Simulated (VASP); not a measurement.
# As (P6_3mc) in VASP: notebook

As is run at these levels: PBE; tasks: single point, relaxation of cell and atoms.

Everything below comes from runs of VASP 6.6.1. Logs are shortened: lines on timing, memory, paths and dates and some standing lists are left out, and cuts for length are marked.

## 1. The cell of the first run

It takes space group P6_3mc (No. 186, hexagonal). Conventional cell: a = 3.614 Å, b = 3.614 Å, c = 10.640 Å, α = 90.00°, β = 90.00°, γ = 120.00°. As (site symmetry 3m) has 3 As at 2.51 Å within 3.3 Å. Within 3.3 Å of As (site symmetry 3m) lie 3 As at 2.51 Å.

## 2. Single point, PBE

The input, INCAR:

```
PREC = Accurate
ENCUT = 520
EDIFF = 1E-6
ISMEAR = 0
SIGMA = 0.02
LREAL = False
LASPH = True
NELM = 80
ALGO = Normal
ISIF = 2
LWAVE = False
LCHARG = False
GGA = PE
NBANDS = 18
```

The input, KPOINTS:

```
regular mesh
0
Gamma
  9 9 4
```

The input, POSCAR:

```
As
1.0
    3.6143957408      0.0000000000      0.0000000000
   -1.8071978704      3.1301585308      0.0000000000
    0.0000000000      0.0000000000     10.6399821304
As
4
Direct
    0.0000000000      0.0000000000      0.9372612293
    0.0000000000      0.0000000000      0.4372612293
    0.3333333333      0.6666666667      0.0677387707
    0.6666666667      0.3333333333      0.5677387707
```

Potentials or basis: VASP PAW PBE potentials, release 64 (As).

The run is started by

```console
cat potpaw_PBE.64/As/POTCAR > POTCAR
mpirun -np 1 vasp_std > vasp.out
```

OUTCAR:

```text
PREC = Accurate
   ENCUT = 520
   EDIFF = 1E-6
   ISMEAR = 0
   LREAL = False
   LASPH = True
   NELM = 80
   ISIF = 2
   GGA = PE

 ion  position               nearest neighbor table
   1  0.000  0.000  0.937-   3 2.51   3 2.51   3 2.51
   2  0.000  0.000  0.437-   4 2.51   4 2.51   4 2.51
   3  0.333  0.667  0.068-   1 2.51   1 2.51   1 2.51
   4  0.667  0.333  0.568-   2 2.51   2 2.51   2 2.51

  LATTYP: Found a hexagonal cell.
 ALAT       =     3.6143957408
 C/A-ratio  =     2.9437789588

  Lattice vectors:

 A1 = (   3.6143957408,   0.0000000000,   0.0000000000)
 A2 = (  -1.8071978704,   3.1301585308,   0.0000000000)
 A3 = (   0.0000000000,   0.0000000000,  10.6399821304)

Analysis of symmetry for initial positions (statically):
=====================================================================
 Subroutine PRICEL returns:
 Original cell was already a primitive cell.

 Routine SETGRP: Setting up the symmetry group for a
 hexagonal supercell.

 Subroutine GETGRP returns: Found 12 space group operations
 (whereof  6 operations were pure point group operations)
 out of a pool of 24 trial point group operations.

The static configuration has the point symmetry C_3v.
 The point group associated with its full space group is C_6v.

Analysis of symmetry for dynamics (positions and initial velocities):
=====================================================================
 Subroutine PRICEL returns:
 Original cell was already a primitive cell.

 Routine SETGRP: Setting up the symmetry group for a
 hexagonal supercell.

 Subroutine GETGRP returns: Found 12 space group operations
 (whereof  6 operations were pure point group operations)
 out of a pool of 24 trial point group operations.

The dynamic configuration has the point symmetry C_3v.
 The point group associated with its full space group is C_6v.

 Subroutine INISYM returns: Found 12 space group operations
 (whereof  6 operations are pure point group operations),
 and found     1 'primitive' translations

----------------------------------------------------------------------------------------

                                     Primitive cell

  volume of cell :     120.3768

  direct lattice vectors                    reciprocal lattice vectors
     3.614395741  0.000000000  0.000000000     0.276671419  0.159736318  0.000000000
    -1.807197870  3.130158531  0.000000000     0.000000000  0.319472637  0.000000000
     0.000000000  0.000000000 10.639982130     0.000000000  0.000000000  0.093985120

  length of vectors
     3.614395741  3.614395741 10.639982130     0.319472637  0.319472637  0.093985120

  position of ions in fractional coordinates (direct lattice)
     0.000000000  0.000000000  0.937261229
     0.000000000  0.000000000  0.437261229
     0.333333333  0.666666667  0.067738771
     0.666666667  0.333333333  0.567738771

  ion indices of the primitive-cell ions
   primitive index   ion index
                 1           1
                 2           2
                 3           3
                 4           4

----------------------------------------------------------------------------------------

 KPOINTS: regular mesh

Automatic generation of k-mesh.
 Grid dimensions read from file:
 generate k-points for:    9    9    4

 Generating k-lattice:

  Cartesian coordinates                     Fractional coordinates (reciprocal lattice)
     0.030741269  0.017748480  0.000000000     0.111111111 -0.000000000  0.000000000
     0.000000000  0.035496960  0.000000000     0.000000000  0.111111111  0.000000000
     0.000000000  0.000000000  0.023496280     0.000000000  0.000000000  0.250000000

  Length of vectors
     0.035496960  0.035496960  0.023496280

  Shift w.r.t. Gamma in fractional coordinates (k-lattice)
     0.000000000  0.000000000  0.000000000

 Subroutine IBZKPT returns following result:
 ===========================================

 Found     36 irreducible k-points:

 Following reciprocal coordinates:
            Coordinates               Weight
  0.000000  0.000000  0.000000      1.000000
  0.111111 -0.000000  0.000000      6.000000
  0.222222 -0.000000  0.000000      6.000000
  0.333333 -0.000000  0.000000      6.000000
  0.444444 -0.000000  0.000000      6.000000
  0.111111  0.111111  0.000000      6.000000
[... 16 lines left out ...]
  0.333333  0.222222  0.250000     24.000000
  0.333333  0.333333  0.250000      4.000000
 [... further k-points ...]
   k-points           NKPTS =     36   k-points in BZ     NKDIM =     36   number of bands    NBANDS=     18
   number of dos      NEDOS =    301   number of ions     NIONS =      4
   total plane-waves  NPLWV =  62720
   dimension x,y,z NGX =    28 NGY =   28 NGZ =   80
   dimension x,y,z NGXF=    56 NGYF=   56 NGZF=  160
   ions per type =               4
   NGX,Y,Z   is equivalent  to a cutoff of  12.88, 12.88, 12.50 a.u.
   NGXF,Y,Z  is equivalent  to a cutoff of  25.76, 25.76, 25.00 a.u.
 SYSTEM =  unknown system
   PREC   = accura    normal or accurate (medium, high low for compatibility)
   ISTART =      0    job   : 0-new  1-cont  2-samecut
   ICHARG =      2    charge: 1-file 2-atom 10-const
   ISPIN  =      1    spin polarized calculation?
   LNONCOLLINEAR =      F non collinear calculations
   LSORBIT =      F    spin-orbit coupling
   LASPH  =      T    aspherical Exc in radial PAW
   ENCUT  =  520.0 eV  38.22 Ry    6.18 a.u.   6.72  6.72 19.78*2*pi/ulx,y,z
   NELM   =     80;   NELMIN=  2; NELMDL= -5     # of ELM steps
   EDIFF  = 0.1E-05   stopping-criterion for ELM
   LREAL  =      F    real-space projection
[... 7 lines left out ...]
   TEBEG  =    0.0;   TEEND  =   0.0 temperature during run
   PSTRESS=    0.0 pullay stress
   NELECT =      20.0000    total number of electrons
   NUPDOWN=      -1.0000    fix difference up-down
   EMIN   =  10.00;   EMAX   =-10.00  energy-range for DOS
   EFERMI =   0.00;   METHOD = LEGACY
   ISMEAR =     0;   SIGMA  =   0.02  broadening in eV -4-tet -1-fermi 0-gaus
   EFERMI_NEDOS =   21; number of points for ismear=-14 and -15
   IALGO  =     38    algorithm
   IMIX   =      4    mixing-type and parameters
     AMIX     =   0.40;   BMIX     =  1.00
     AMIX_MAG =   1.60;   BMIX_MAG =  1.00
  volume/ion in A,a.u.               =      30.09       203.09
  Fermi-wavevector in a.u.,A,eV,Ry     =   0.899989  1.700733 11.020449  0.809980
  Thomas-Fermi vector in A             =   2.022891
   LORBIT       =      0    0 simple, 1 ext, 2 COOP (PROOUT), +10 PAW based schemes
   GGA     = PE    functional components
   LHFCALC =     F    Hartree Fock is set to
   AEXX    =    0.0000 exact exchange contribution
   IVDW    =     0    specifies the selected vdW correction
   LEPSILON=     F    determine dielectric tensor
   LRPA    =     F    only Hartree local field effects (RPA)
 non-spin polarized calculation
 Gauss-broadening in eV      SIGMA  =   0.02
  energy-cutoff  :      520.00
  volume of cell :      120.38
 maximum number of plane-waves:      3268
 NGX is ok and might be reduce to    28

 number of electron      20.0000001 magnetization

 Free energy of the ion-electron system (eV)
  ---------------------------------------------------
  ext. energy  EPLUGINS =         0.00000000
  ---------------------------------------------------
  free energy    TOTEN  =       -18.67542991 eV

  energy without entropy =      -18.67542991  energy(sigma->0) =      -18.67542991

 E-fermi :   2.3226     XC(G=0):  -8.1668

 val. band max:        2.1755744785   @ k =   0.0000   0.0000   0.0000
 cond. band min:       2.8391050014   @ k =   0.3333  -0.0000   0.0000
 fundamental gap:      0.6635305229
 Fermi energy:         2.3225805288

 k-point     1 :       0.0000    0.0000    0.0000
  band No.  band energies     occupation
      1     -11.8299      2.00000
      2     -11.7761      2.00000
      3      -5.7281      2.00000
      4      -5.2640      2.00000
      5       0.3367      2.00000
      6       1.5926      2.00000
[... 10 lines left out ...]
     17       8.2408      0.00000
     18       9.7311      0.00000

 k-point     2 :       0.1111   -0.0000    0.0000
  band No.  band energies     occupation
      1     -11.6674      2.00000
      2     -11.6140      2.00000
      3      -5.6963      2.00000
      4      -5.2734      2.00000
      5       0.1970      2.00000
      6       0.3581      2.00000
[... 10 lines left out ...]
     17       8.4397      0.00000
     18       9.5772      0.00000

 k-point     3 :       0.2222   -0.0000    0.0000
  band No.  band energies     occupation
      1     -11.1893      2.00000
      2     -11.1372      2.00000
      3      -5.7498      2.00000
      4      -5.4709      2.00000
      5      -1.4364      2.00000
      6      -1.1330      2.00000
[... 10 lines left out ...]
     17       8.4142      0.00000
     18       9.4121      0.00000

 k-point     4 :       0.3333   -0.0000    0.0000
  band No.  band energies     occupation
      1     -10.4367      2.00000
      2     -10.3885      2.00000
      3      -6.3139      2.00000
      4      -6.2195      2.00000
      5      -2.1581      2.00000
      6      -1.7401      2.00000
[... 375 lines left out ...]
      4      -6.6035      2.00000
      5      -1.6996      2.00000
      6      -1.6460      2.00000
[... 10 lines left out ...]
     17       8.8452      0.00000
     18       8.9997      0.00000

 k-point    23 :       0.3333    0.2222    0.2500
  band No.  band energies     occupation
      1      -9.1289      2.00000
      2      -9.1053      2.00000
      3      -7.5186      2.00000
      4      -7.5099      2.00000
      5      -2.3232      2.00000
      6      -2.3114      2.00000
[... 10 lines left out ...]
     17       9.0391      0.00000
     18       9.1334      0.00000

 k-point    24 :       0.3333    0.3333    0.2500
  band No.  band energies     occupation
      1      -8.3035      2.00000
      2      -8.2913      2.00000
      3      -8.2913      2.00000
      4      -8.2803      2.00000
      5      -2.7037      2.00000
      6      -2.7037      2.00000
[... 10 lines left out ...]
     17       9.8042      0.00000
     18       9.8042      0.00000

 [... further k-points ...]
[... 5 lines left out ...]
  --------------------------------------------------------------------------------------
  -------------------------------------------------------------------------------------
  Total        0.1688181      0.1688181      0.2486852      0.0000000      0.0000000      0.0000000
  in kB        2.2469150      2.2469150      3.3099203      0.0000000      0.0000000      0.0000000
  external PRESSURE =       2.6012501 kB  Pullay stress =       0.0000000 kB

 VOLUME and BASIS-vectors are now :
 -----------------------------------------------------------------------------
  energy-cutoff  :      520.00
  volume of cell :      120.38
      direct lattice vectors                 reciprocal lattice vectors
     3.614395741  0.000000000  0.000000000     0.276671419  0.159736318  0.000000000
    -1.807197870  3.130158531  0.000000000     0.000000000  0.319472637  0.000000000
     0.000000000  0.000000000 10.639982130     0.000000000  0.000000000  0.093985120

 POSITION                                       TOTAL-FORCE (eV/Angst)
 -----------------------------------------------------------------------------------
      0.00000      0.00000      9.97244         0.000000      0.000000     -0.082672
      0.00000      0.00000      4.65245         0.000000     -0.000000     -0.082672
     -0.00000      2.08677      0.72074         0.000000     -0.000000      0.082672
      1.80720      1.04339      6.04073        -0.000000      0.000000      0.082672
 -----------------------------------------------------------------------------------
    total drift:                               -0.000000     -0.000000     -0.000006

  FREE ENERGIE OF THE ION-ELECTRON SYSTEM (eV)
  ---------------------------------------------------
  free  energy   TOTEN  =       -18.6754299107 eV

  energy  without entropy=      -18.6754299107  energy(sigma->0) =      -18.67542991
```

It took 67 s on 1 thread of Intel Xeon Platinum 8488C (Sapphire Rapids), shared host; peak memory 0.26 GiB.

What came out:

```yaml
Free_energy: -18.6754 eV
Pressure: 0.3 GPa
Largest_force: 0.083 eV/Å
Band_gap_on_the_k_mesh: 0.66 eV (least direct gap 1.06 eV)
```

Forces in eV/Å, atoms in the order of the input:
```
As   0.000  0.000 -0.083
As   0.000  0.000 -0.083
As   0.000  0.000  0.083
As   0.000  0.000  0.083
```

Levels at points of the mesh, in eV from the valence-band top:
```
           k point  band 6  band 7  band 8  band 9  band 10  band 11  band 12  band 13  band 14  band 15
(0.00, 0.00, 0.00)   -0.58   -0.58   -0.56   -0.56     0.00     1.06     1.74     2.91     2.91     2.97
(0.00, 0.00, 0.50)   -1.09   -0.57   -0.57   -0.57    -0.57     1.56     1.56     2.94     2.94     2.94
```

Caveat: this functional lacks dispersion, which binds layers or chains, so the pressure and a relaxed spacing across them are unreliable.

## 3. Relaxation of cell and atoms, PBE

The input, INCAR:

```
ALGO     = Normal         # electronic algorithm
EDIFF    = 1E-6           # SCF threshold, eV
EDIFFG   = -0.01          # ionic threshold
ENCUT    = 600            # plane-wave cutoff, eV
GGA      = PE             # functional
IBRION   = 2              # ionic algorithm
ISIF     = 3              # what is computed and relaxed
ISMEAR   = 0              # smearing method
LASPH    = T              # aspherical terms in the spheres
LCHARG   = F              # write CHGCAR
LREAL    = F              # projectors in reciprocal space
LWAVE    = F              # write WAVECAR
NELM     = 80             # most SCF steps
NSW      = 100            # ionic steps
PREC     = Accurate       # precision mode
SIGMA    = 0.02           # smearing width, eV
```

The input, KPOINTS:

```
k-points
0
Gamma
  9 9 4
```

POSCAR is that of step 2.

Potentials or basis: VASP PAW PBE potentials, release 64 (As).

The run is started by

```console
cat potpaw_PBE.64/As/POTCAR > POTCAR
mpirun -np 1 vasp_std > vasp.out
```

Run time: 2.9 min. Hardware: 1 thread of Intel Xeon Platinum 8488C (Sapphire Rapids), shared host; peak memory 0.3 GiB.

Results (log left out):

| Quantity | Value |
| --- | --- |
| Free energy | -18.6761 eV |
| Relaxed volume | 30.19 Å³/atom |
| Relaxed cell | a = 3.618 Å, b = 3.618 Å, c = 10.655 Å, α = 90.00°, β = 90.00°, γ = 120.00° |
| Space group after relaxing (to 0.1 Å) | P6_3mc (No. 186) |
| Energy gained by relaxing | 0.2 meV/atom |
| Ionic steps | 3 |
| Pressure after relaxing | 0.0 GPa |
| Band gap on the k mesh | 0.68 eV (least direct gap 1.07 eV) |

The path:
```tsv
step	energy change (eV)	largest force (eV/Å)	pressure (GPa)	volume (Å³)
1	0.0000	0.0826	0.26	120.38
2	0.0002	0.0951	-0.27	121.23
3	-0.0006	0.0002	0.00	120.77
```

Final structure:
```yaml
crystal:
  lattice:
    - [3.61778, 0.00000, 0.00000]
    - [-1.80889, 3.13309, 0.00000]
    - [0.00000, 0.00000, 10.65467]
  atoms:
    - { symbol: As, position: [0.00000, 0.00000, 0.93709] }
    - { symbol: As, position: [0.00000, 0.00000, 0.43709] }
    - { symbol: As, position: [0.33333, 0.66667, 0.06791] }
    - { symbol: As, position: [0.66667, 0.33333, 0.56791] }
```

Levels at points of the mesh, in eV from the valence-band top:
```csv
k point,band 6,band 7,band 8,band 9,band 10,band 11,band 12,band 13,band 14
"(0.00, 0.00, 0.00)",-0.55,-0.55,-0.53,-0.53,0.00,1.07,1.77,2.92,2.92
"(0.00, 0.00, 0.50)",-1.08,-0.54,-0.54,-0.54,-0.54,1.58,1.58,2.95,2.95
```

Caveat: this functional lacks dispersion, which binds layers or chains, so the pressure and a relaxed spacing across them are unreliable.
